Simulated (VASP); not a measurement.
# Ta2F (P2_1/c) in VASP: relaxation of cell and atoms with PBE

Aim: the relaxation of cell and atoms of Ta2F with PBE.

Everything below comes from runs of VASP 6.6.1. Logs are shortened: lines on timing, memory, paths and dates and some standing lists are left out, and cuts for length are marked.

**1. The cell of the first run**

It takes space group P2_1/c (No. 14, monoclinic). The conventional cell has a = 6.242 Å, b = 3.024 Å, c = 5.044 Å, α = 90.00°, β = 90.15°, γ = 90.00°. Within 2.9 Å of Ta (site symmetry 1) lie 1 F at 2.23 Å and 5 Ta at 2.31 to 2.82 Å. Within 3.2 Å of F (site symmetry -1) lie 4 Ta at 2.23 to 3.18 Å and 6 F at 2.94 to 3.02 Å.

The cell was generated, and may not be a known phase.

**2. Relaxation of cell and atoms, PBE**

Input file INCAR:

```
PREC = Accurate
ENCUT = 700
EDIFF = 1E-7
ISMEAR = 0
SIGMA = 0.2
LREAL = F
LASPH = T
NELM = 120
ALGO = Normal
ISIF = 3
LWAVE = F
LCHARG = F
GGA = PE
IBRION = 2
NSW = 36
EDIFFG = -0.08
GGA_COMPAT = F
NELMIN = 4
```

Input file KPOINTS:

```
Automatic mesh
0
Gamma
  3 5 3
```

Input file POSCAR:

```
Ta2F
1.0
    6.2421710400      0.0000000000      0.0000000000
    0.0000000000      3.0243986800      0.0000000000
   -0.0131994000      0.0000000000      5.0439101800
Ta F
4 2
Direct
    0.6566610600      0.5665285200      0.3856140400
    0.3433389400      0.0665285200      0.1143859600
    0.3433389400      0.4334714800      0.6143859600
    0.6566610600      0.9334714800      0.8856140400
    0.0000000000      0.0000000000      0.0000000000
    0.0000000000      0.5000000000      0.5000000000
```

Potentials or basis: VASP PAW PBE potentials, release 64 (Ta_sv_GW, F).

Run with:

```console
$ cat potpaw_PBE.64/Ta_sv_GW/POTCAR potpaw_PBE.64/F/POTCAR > POTCAR
$ mpirun -np 1 vasp_std > vasp.out
```

OUTCAR:

```text
PREC = Accurate
   ENCUT = 700
   EDIFF = 1E-7
   ISMEAR = 0
   LREAL = F
   LASPH = T
   NELM = 120
   ISIF = 3
   GGA = PE
   IBRION = 2
   NSW = 36
   EDIFFG = -0.08
   NELMIN = 4

 ion  position               nearest neighbor table
   1  0.657  0.567  0.386-   6 2.23   3 2.31   4 2.76   4 2.76   2 2.82   2 2.82   4 3.17   4 3.17

   2  0.343  0.067  0.114-   5 2.23   4 2.31   3 2.76   3 2.76   1 2.82   1 2.82   3 3.17   3 3.17

   3  0.343  0.433  0.614-   6 2.23   1 2.31   2 2.76   2 2.76   4 2.82   4 2.82   2 3.17   2 3.17

   4  0.657  0.933  0.886-   5 2.23   2 2.31   1 2.76   1 2.76   3 2.82   3 2.82   1 3.17   1 3.17

   5  0.000  0.000  0.000-   2 2.23   4 2.23
   6  0.000  0.500  0.500-   1 2.23   3 2.23

  LATTYP: Found a simple monoclinic cell.
 ALAT       =     5.0439274507
 B/A-ratio  =     0.5996118520
 C/A-ratio  =     1.2375616226
 COS(beta)  =    -0.0026168893

  Lattice vectors:

 A1 = (  -0.0131994000,   0.0000000000,   5.0439101800)
 A2 = (   0.0000000000,  -3.0243986800,   0.0000000000)
 A3 = (   6.2421710400,   0.0000000000,   0.0000000000)

Analysis of symmetry for initial positions (statically):
=====================================================================
 Subroutine PRICEL returns:
 Original cell was already a primitive cell.

 Routine SETGRP: Setting up the symmetry group for a
 simple monoclinic supercell.

 Subroutine GETGRP returns: Found  4 space group operations
 (whereof  2 operations were pure point group operations)
 out of a pool of  4 trial point group operations.

The static configuration has the point symmetry S_2 .
 The point group associated with its full space group is C_2h.

Analysis of symmetry for dynamics (positions and initial velocities):
=====================================================================
 Subroutine PRICEL returns:
 Original cell was already a primitive cell.

 Routine SETGRP: Setting up the symmetry group for a
 simple monoclinic supercell.

 Subroutine GETGRP returns: Found  4 space group operations
 (whereof  2 operations were pure point group operations)
 out of a pool of  4 trial point group operations.

The dynamic configuration has the point symmetry S_2 .
 The point group associated with its full space group is C_2h.

 Subroutine INISYM returns: Found  4 space group operations
 (whereof  2 operations are pure point group operations),
 and found     1 'primitive' translations

----------------------------------------------------------------------------------------

                                     Primitive cell

  volume of cell :      95.2230

  direct lattice vectors                    reciprocal lattice vectors
     6.242171040  0.000000000  0.000000000     0.160200673  0.000000000  0.000419229
     0.000000000  3.024398680  0.000000000     0.000000000  0.330644239  0.000000000
    -0.013199400  0.000000000  5.043910180     0.000000000  0.000000000  0.198258883

  length of vectors
     6.242171040  3.024398680  5.043927451     0.160201221  0.330644239  0.198258883

  position of ions in fractional coordinates (direct lattice)
     0.656661060  0.566528520  0.385614040
     0.343338940  0.066528520  0.114385960
     0.343338940  0.433471480  0.614385960
     0.656661060  0.933471480  0.885614040
     0.000000000  0.000000000  0.000000000
     0.000000000  0.500000000  0.500000000

  ion indices of the primitive-cell ions
   primitive index   ion index
                 1           1
                 2           2
                 3           3
                 4           4
                 5           5
                 6           6

----------------------------------------------------------------------------------------

 KPOINTS: Automatic mesh

Automatic generation of k-mesh.
 Grid dimensions read from file:
 generate k-points for:    3    5    3

 Generating k-lattice:

  Cartesian coordinates                     Fractional coordinates (reciprocal lattice)
     0.053400224  0.000000000  0.000139743     0.333333333  0.000000000  0.000000000
     0.000000000  0.066128848  0.000000000     0.000000000  0.200000000  0.000000000
     0.000000000  0.000000000  0.066086294     0.000000000  0.000000000  0.333333333

  Length of vectors
     0.053400407  0.066128848  0.066086294

  Shift w.r.t. Gamma in fractional coordinates (k-lattice)
     0.000000000  0.000000000  0.000000000

 Subroutine IBZKPT returns following result:
 ===========================================

 Found     15 irreducible k-points:

 Following reciprocal coordinates:
            Coordinates               Weight
  0.000000  0.000000  0.000000      1.000000
  0.333333  0.000000  0.000000      2.000000
  0.000000  0.200000  0.000000      2.000000
  0.333333  0.200000  0.000000      4.000000
  0.000000  0.400000  0.000000      2.000000
  0.333333  0.400000  0.000000      4.000000
  0.000000  0.000000  0.333333      2.000000
  0.333333  0.000000  0.333333      2.000000
 -0.333333  0.000000  0.333333      2.000000
  0.000000  0.200000  0.333333      4.000000
  0.333333  0.200000  0.333333      4.000000
 -0.333333  0.200000  0.333333      4.000000
  0.000000  0.400000  0.333333      4.000000
  0.333333  0.400000  0.333333      4.000000
 -0.333333  0.400000  0.333333      4.000000
   k-points           NKPTS =     15   k-points in BZ     NKDIM =     15   number of bands    NBANDS=     39
   number of dos      NEDOS =    301   number of ions     NIONS =      6
   total plane-waves  NPLWV =  72576
   dimension x,y,z NGX =    54 NGY =   28 NGZ =   48
   dimension x,y,z NGXF=   108 NGYF=   56 NGZF=   96
   ions per type =               4   2
   NGX,Y,Z   is equivalent  to a cutoff of  14.38, 15.39, 15.82 a.u.
   NGXF,Y,Z  is equivalent  to a cutoff of  28.76, 30.78, 31.64 a.u.
 SYSTEM =  unknown system
   PREC   = accura    normal or accurate (medium, high low for compatibility)
   ISTART =      0    job   : 0-new  1-cont  2-samecut
   ICHARG =      2    charge: 1-file 2-atom 10-const
   ISPIN  =      1    spin polarized calculation?
   LNONCOLLINEAR =      F non collinear calculations
   LSORBIT =      F    spin-orbit coupling
   LASPH  =      T    aspherical Exc in radial PAW
   ENCUT  =  700.0 eV  51.45 Ry    7.17 a.u.  13.47  6.52 10.88*2*pi/ulx,y,z
   NELM   =    120;   NELMIN=  4; NELMDL= -5     # of ELM steps
   EDIFF  = 0.1E-06   stopping-criterion for ELM
   LREAL  =      F    real-space projection
   EDIFFG = -.8E-01   stopping-criterion for IOM
   NSW    =     36    number of steps for IOM
   IBRION =      2    ionic relax: 0-MD 1-quasi-New 2-CG
   NFREE  =      1    steps in history (QN), initial steepest desc. (CG)
   ISIF   =      3    stress and relaxation
   ISYM   =      2    0-nonsym 1-usesym 2-fastsym
   POTIM  = 0.5000    time-step for ionic-motion
   TEBEG  =    0.0;   TEEND  =   0.0 temperature during run
   PSTRESS=    0.0 pullay stress
   NELECT =      66.0000    total number of electrons
   NUPDOWN=      -1.0000    fix difference up-down
   EMIN   =  10.00;   EMAX   =-10.00  energy-range for DOS
   EFERMI =   0.00;   METHOD = LEGACY
   ISMEAR =     0;   SIGMA  =   0.20  broadening in eV -4-tet -1-fermi 0-gaus
   EFERMI_NEDOS =   21; number of points for ismear=-14 and -15
   IALGO  =     38    algorithm
   IMIX   =      4    mixing-type and parameters
     AMIX     =   0.40;   BMIX     =  1.00
     AMIX_MAG =   1.60;   BMIX_MAG =  1.00
  volume/ion in A,a.u.               =      15.87       107.10
  Fermi-wavevector in a.u.,A,eV,Ry     =   1.448801  2.737837 28.558967  2.099025
  Thomas-Fermi vector in A             =   2.566601
   LORBIT       =      0    0 simple, 1 ext, 2 COOP (PROOUT), +10 PAW based schemes
   GGA     = PE    functional components
   LHFCALC =     F    Hartree Fock is set to
   AEXX    =    0.0000 exact exchange contribution
   IVDW    =     0    specifies the selected vdW correction
   LEPSILON=     F    determine dielectric tensor
   LRPA    =     F    only Hartree local field effects (RPA)
 conjugate gradient relaxation of ions
 non-spin polarized calculation
 Gauss-broadening in eV      SIGMA  =   0.20
  energy-cutoff  :      700.00
  volume of cell :       95.22
 maximum number of plane-waves:      4019
 NGX is ok and might be reduce to    54

--------------------------------------- Ionic step        1  -------------------------------------------

 number of electron      66.0000011 magnetization

 Free energy of the ion-electron system (eV)
  ---------------------------------------------------
  ext. energy  EPLUGINS =         0.00000000
  ---------------------------------------------------
  free energy    TOTEN  =       -62.78384984 eV

  energy without entropy =      -62.68368899  energy(sigma->0) =      -62.73376942

------------------------ aborting loop because EDIFF is reached ----------------------------------------

  FORCE on cell =-STRESS in cart. coord.  units (eV):
  Direction    XX          YY          ZZ          XY          YZ          ZX
  --------------------------------------------------------------------------------------
  -------------------------------------------------------------------------------------
  Total       11.2132568      5.1529663     18.1152324      0.0000000      0.0000000     -9.1005211
  in kB      188.6688937     86.7013459    304.7982318      0.0000000      0.0000000   -153.1210127
  external PRESSURE =     193.3894905 kB  Pullay stress =       0.0000000 kB
[... 101 lines left out ...]
  FREE ENERGIE OF THE ION-ELECTRON SYSTEM (eV)
  ---------------------------------------------------
  free  energy   TOTEN  =       -64.3921475739 eV

  energy  without entropy=      -64.2593008234  energy(sigma->0) =      -64.32572420

[... ionic steps 4 to 16 ...]

--------------------------------------- Ionic step       17  -------------------------------------------

 number of electron      66.0000009 magnetization

------------------------ aborting loop because EDIFF is reached ----------------------------------------

  FORCE on cell =-STRESS in cart. coord.  units (eV):
  Direction    XX          YY          ZZ          XY          YZ          ZX
  --------------------------------------------------------------------------------------
  -------------------------------------------------------------------------------------
  Total       -0.5829193     -0.0786588      0.0357014      0.0000000      0.0000000      0.0730423
  in kB       -9.0686040     -1.2237124      0.5554146      0.0000000      0.0000000      1.1363356
  external PRESSURE =      -3.2456339 kB  Pullay stress =       0.0000000 kB
[... 65 lines left out ...]
  energy  without entropy=      -65.2913865133  energy(sigma->0) =      -65.33320874

--------------------------------------- Ionic step       19  -------------------------------------------

 number of electron      66.0000007 magnetization

 Free energy of the ion-electron system (eV)
  ---------------------------------------------------
  ext. energy  EPLUGINS =         0.00000000
  ---------------------------------------------------
  free energy    TOTEN  =       -65.37648478 eV

  energy without entropy =      -65.29433977  energy(sigma->0) =      -65.33541227

 E-fermi :   8.2127     XC(G=0): -11.5461

 val. band max:        8.1837318270   @ k =   0.0000   0.4000   0.0000
 cond. band min:       8.2952112074   @ k =   0.0000   0.4000   0.3333
 fundamental gap:      0.1114793805
 Fermi energy:         8.2126671116

 k-point     1 :       0.0000    0.0000    0.0000
  band No.  band energies     occupation
      1     -59.8995      2.00000
      2     -59.8087      2.00000
      3     -59.8081      2.00000
      4     -59.7851      2.00000
      5     -26.9807      2.00000
      6     -26.8629      2.00000
[... 652 lines left out ...]
  FREE ENERGIE OF THE ION-ELECTRON SYSTEM (eV)
  ---------------------------------------------------
  free  energy   TOTEN  =       -65.3764847767 eV

  energy  without entropy=      -65.2943397701  energy(sigma->0) =      -65.33541227

 reached required accuracy - stopping structural energy minimisation
```

Wall time 18 min (1 thread of AMD EPYC 9R45 (Zen 5), shared host); peak memory 0.27 GiB.

Results:

```yaml
Free_energy: -65.3765 eV
Relaxed_volume: 17.10 Å³/atom
Relaxed_cell: a = 6.426 Å, b = 2.863 Å, c = 5.748 Å, α = 90.00°, β = 103.94°, γ = 90.00°
Space_group_after_relaxing_to_0.1_Å: P2_1/c (No. 14)
Energy_gained_by_relaxing: 432.1 meV/atom
Ionic_steps: 19
Pressure_after_relaxing: 0.6 GPa
Largest_force_after_relaxing: 0.033 eV/Å
Band_gap_on_the_k_mesh: zero (bands 33 and 34 overlap by 0.61 eV)
```

Forces in eV/Å, atoms in the order of the input:
```
Ta  -0.021 -0.012 -0.022
Ta   0.021 -0.012  0.022
Ta   0.021  0.012  0.022
Ta  -0.021  0.012 -0.022
F    0.000  0.000  0.000
F    0.000  0.000  0.000
```

Step by step:
```tsv
step	energy change (eV)	largest force (eV/Å)	pressure (GPa)	volume (Å³)
1	0.0000	4.9710	19.34	95.22
2	0.4712	1.4113	-21.23	123.32
3	-1.6083	0.5557	-7.00	105.88
4	-1.6282	0.4949	-5.63	104.99
5	-1.6324	0.5002	-4.62	104.38
6	-1.9359	0.7706	2.86	99.20
7	-1.9388	0.8368	3.94	98.62
8	-2.1494	0.8689	3.23	98.73
9	-2.2123	0.8159	3.42	98.67
10	-2.3175	0.6306	-1.72	101.71
11	-2.3240	0.5772	-3.14	102.65
12	-2.4184	0.4544	-2.33	102.45
13	-2.5222	0.2868	-0.17	101.97
14	-2.5268	0.3470	0.49	101.83
15	-2.5632	0.1868	0.26	102.21
16	-2.5781	0.3250	0.07	102.65
17	-2.5912	0.0846	-0.32	102.99
18	-2.5912	0.0891	-0.32	102.98
19	-2.5926	0.0325	0.57	102.61
```

Final structure:
```yaml
crystal:
  lattice:
    - [6.37529, 0.00000, -0.80510]
    - [0.00000, 2.86259, 0.00000]
    - [-0.67500, 0.00000, 5.70790]
  atoms:
    - { symbol: Ta, position: [0.66477, 0.62357, 0.40861] }
    - { symbol: Ta, position: [0.33523, 0.12357, 0.09139] }
    - { symbol: Ta, position: [0.33523, 0.37643, 0.59139] }
    - { symbol: Ta, position: [0.66477, 0.87643, 0.90861] }
    - { symbol: F, position: [0.00000, 0.00000, 0.00000] }
    - { symbol: F, position: [0.00000, 0.50000, 0.50000] }
```

Caveat: the k points lie up to 0.44 Å⁻¹ apart in the final cell, too coarse for converged energies and pressures of a metal; spin-orbit coupling is left out, which moves the levels of the heavy elements; the relaxation stopped at a loose force limit of 0.08 eV/Å, so its end isn't a converged minimum.

The gap in the log of VASP goes by the Fermi energy; the results here count the filled bands.